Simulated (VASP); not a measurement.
TaS2, 3 atoms in the cell. The cell holds a slab with vacuum, 3 atoms: a = 3.411 Å, b = 3.411 Å, c = 32.000 Å, α = 90.00°, β = 90.00°, γ = 120.00°. 

| Quantity | Value |
| --- | --- |
| Program | VASP 6.6.1 |
| Task | single point |
| Functional | PBE |
| Dispersion | D3(BJ) |
| Potentials or basis | VASP PAW PBE potentials, release 64 (Ta_pv, S) |
| Cutoff | 400 eV |
| k mesh | 15 × 15 × 1 |
| Occupations | gaussian, width 0.1 eV |
| Spin | no spin polarisation |
| Dipole correction | yes |
| Further INCAR settings | ALGO = Normal; EDIFF = 1e-06; NBANDS = 18; NELMDL = -8 |

Potentials or basis: VASP PAW PBE potentials, release 64 (Ta_pv, S).

Run with:

```sh
$ cat potpaw_PBE.64/Ta_pv/POTCAR potpaw_PBE.64/S/POTCAR > POTCAR
$ mpirun -np 1 vasp_std > vasp.out
```

Hardware: 1 thread of Intel Xeon 8481C, with other jobs on the host.

**Question.** Estimate the wall time of this run.

**Answer.** Wall time 2.8 min on 1 thread of Intel Xeon 8481C, on a shared host, peak memory 0.4 GiB. Counts: scf iterations 25, k points 27.
